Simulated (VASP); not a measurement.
Set up this calculation in VASP 6.6.1, as the native input.

```yaml
Task: single point
Functional: PBE
Potentials_or_basis: VASP PAW PBE potentials, release 64 (N, Si, Mo_sv)
Cutoff: 520 eV
k_mesh: 18 × 18 × 1
Occupations: gaussian, width 0.03 eV
Spin: no spin polarisation
Dipole_correction: yes
Further_INCAR_settings: ALGO = Normal; EDIFF = 1e-06; NBANDS = 30; NELMDL = -8
```

The structure of Si2MoN4 lies in POSCAR:

```
Si2MoN4
1.0
    2.9094747066      0.0000000000      0.0000000000
   -1.4547373533      2.5196790076      0.0000000000
    0.0000000000      0.0000000000     37.8000000028
N Si Mo
4 2 1
Direct
    0.3333333333      0.6666666667      0.1851363761
    0.6666666667      0.3333333333      0.2448104930
    0.6666666667      0.3333333333      0.3107450625
    0.3333333333      0.6666666667      0.3704191794
    0.6666666667      0.3333333333      0.1985743398
    0.6666666667      0.3333333333      0.3569812157
    0.0000000000      0.0000000000      0.2777777778
```

These files were run (other wordings do the same):

INCAR

```
  PREC = Accurate
  ENCUT = 520
  EDIFF = 1E-6
  ISMEAR = 0
  SIGMA = 0.03
  LREAL = F
  LASPH = T
  NELM = 120
  ALGO = Normal
  ISIF = 2
  LWAVE = F
  LCHARG = T
  LDIPOL = T
  IDIPOL = 3
  DIPOL = 0.5 0.5 0.278
  GGA = PE
  LELF = T
  LVHAR = T
  LVACPOTAV = T
  NBANDS = 30
  GGA_COMPAT = F
  NELMDL = -8
```

KPOINTS

```
Automatic mesh
0
Gamma
  18 18 1
```

Potentials or basis: VASP PAW PBE potentials, release 64 (N, Si, Mo_sv).

Command:

```console
$ cat potpaw_PBE.64/N/POTCAR potpaw_PBE.64/Si/POTCAR potpaw_PBE.64/Mo_sv/POTCAR > POTCAR
$ mpirun -np 1 vasp_std > vasp.out
```

Results of the run:

```yaml
Largest_force: 0.036 eV/Å
Band_gap_on_the_k_mesh: 1.73 eV (least direct gap 2.05 eV)
```

It took 13 min on 1 thread of Oxide Virtual Turin-like Processor (shared host), peak memory 0.56 GiB.
